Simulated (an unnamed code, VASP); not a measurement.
# Two plane-wave programs on MgO2

INCAR

```
SYSTEM = MgO2
  PREC = Accurate
  ENCUT = 840
  EDIFF = 1E-6
  ISMEAR = 0
  SIGMA = 0.02
  LREAL = .False.
  LASPH = .True.
  NELM = 120
  ALGO = Normal
  ISIF = 2
  LWAVE = .False.
  LCHARG = .False.
  GGA = PE
  NBANDS = 31
  GGA_COMPAT = .False.
```

The input KPOINTS:

```
regular mesh
0
Gamma
  8 8 8
  0 0 0
```

Contents of POSCAR:

```
MgO2
1.0
   -2.0093454498      2.0093454498      2.3806692627
    2.0093454498     -2.0093454498      2.3806692627
    2.0093454498      2.0093454498     -2.3806692627
Mg O
2 4
Direct
    0.2500000000      0.2500000000      0.0000000000
    0.7500000000      0.7500000000      0.0000000000
    0.1239212499      0.6239212499      0.7478424999
    0.6239212499      0.8760787501      0.5000000000
    0.8760787501      0.3760787501      0.2521575001
    0.3760787501      0.1239212499      0.5000000000
```

Input for the unnamed code:

```yaml
crystal:
  lattice:
    - [-2.0093454498, 2.0093454498, 2.3806692627]
    - [2.0093454498, -2.0093454498, 2.3806692627]
    - [2.0093454498, 2.0093454498, -2.3806692627]
  atoms:
    - { symbol: Mg, position: [0.25, 0.25, 0.0] }
    - { symbol: Mg, position: [0.75, 0.75, 0.0] }
    - { symbol: O, position: [0.1239212499, 0.6239212499, 0.7478424999] }
    - { symbol: O, position: [0.6239212499, 0.8760787501, 0.5] }
    - { symbol: O, position: [0.8760787501, 0.3760787501, 0.2521575001] }
    - { symbol: O, position: [0.3760787501, 0.1239212499, 0.5] }
basis:
  ecutwfc: 420
kpoints:
  mp_grid: { grid: [8, 8, 8] }
  band_path:
    path:
      - [[0.0, 0.0, 0.0], [0.0, 0.0, 0.5], [0.25, 0.25, 0.25], [0.0, 0.5, 0.0], [0.0, 0.0, 0.0], [0.5, 0.5, -0.5], [0.42809474, 0.57190526, -0.42809474]]
      - [[-0.42809474, 0.42809474, 0.42809474], [0.0, 0.0, 0.0]]
      - [[0.0, 0.0, 0.5], [-0.35618948, 0.35618948, 0.5]]
      - [[0.5, 0.5, -0.35618948], [0.5, 0.5, -0.5]]
    npoints: 12
hamiltonian:
  xc: pbe
scf:
  occupations: { method: gaussian, width: 0.02 }
  n_extra_bands: 6
output:
  forces: true
  stress: true
  eigenvalues: true
```

Alike in both runs: task single point; functional PBE; k mesh 8 × 8 × 8; occupations gaussian, width 0.02 eV; no spin polarisation.

```csv
,VASP,unnamed code
version,VASP 6.6.1,unnamed code
potentials or method,"VASP PAW PBE potentials, release 64 (Mg_sv, O), cutoff 840 eV","scalar-relativistic, plane waves, PAW"
valence electrons in the cell,44,44
```

```tsv
	VASP	unnamed code	unnamed code less VASP
gap on the k mesh at the Fermi level (eV)	3.75	3.80	+0.047
least direct gap on the mesh (eV)	4.72	4.77	+0.044
rms of the force components (eV/Å)	0.074	0.001	-0.0730
```

Atom by atom the forces differ by 0.073 eV/Å (rms over components).

Time and hardware:

- unnamed code: 3.1 s of wall time on 2 threads of an Arm Neoverse V1, started by `dft run input.yaml --threads 2 --pin off --max-ram 5120MiB --backend cpu --events-out ev --progress --plain --runs-dir out`.

Each run was timed once on a shared host, so it is rough. A time includes anything else that the run computed. The unnamed code was a development build. These times show the scale of the cost.
